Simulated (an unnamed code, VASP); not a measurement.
# InAgTe2 in VASP and in the unnamed code

```
CELL_PARAMETERS angstrom
-3.28490 3.28490 6.49915
3.28490 -3.28490 6.49915
3.28490 3.28490 -6.49915
ATOMIC_POSITIONS crystal
In 0.50000 0.50000 0.00000
In 0.25000 0.75000 0.50000
Ag 0.00000 0.00000 0.00000
Ag 0.75000 0.25000 0.50000
Te 0.37500 0.36948 0.49448
Te 0.63052 0.12500 0.00552
Te 0.87500 0.88052 0.50552
Te 0.11948 0.62500 0.99448
```

Alike in both runs: task electric field gradients; functional PBE; k mesh 6 × 6 × 6; occupations gaussian, width 0.05 eV; no spin polarisation.

```csv
,VASP,unnamed code
version,VASP 6.6.1,unnamed code
potentials or method,"VASP PAW PBE potentials, release 64 (In_d, Ag, Te)","scalar-relativistic, plane waves, PAW"
plane-wave cutoff (eV),400,420
valence electrons in the cell,72,128
```

```csv
,VASP,unnamed code,unnamed code less VASP
gap on the k mesh at the Fermi level (eV),0.05,0.05,+0.001
least direct gap on the mesh (eV),0.05,0.05,+0.001
pressure (GPa),-0.1,0.0,+0.09
rms of the force components (eV/Å),0.003,0.000,-0.0027
size of Vzz on the site where it differs most (V/Å²),249.6,248.4,-1.20
```

Atom by atom the forces differ by 0.003 eV/Å (rms over components). VASP's potentials hold 72 valence electrons a cell and the unnamed code's 128, so a difference there can come from the potentials and not from the codes.

Spin-orbit coupling is off throughout.

Cost of the runs:

- unnamed code: 38 s of wall time on 2 threads of an Intel Xeon at 2.7 GHz, started by `dft run input.yaml --threads 2 --pin off --max-ram 5120MiB --backend cpu --events-out ev --progress --plain --runs-dir out`.

Each run was timed once on a host shared with other jobs, which can slow it. A run may also have computed things that aren't shown. The unnamed code was a development build. These times show the scale of the cost.
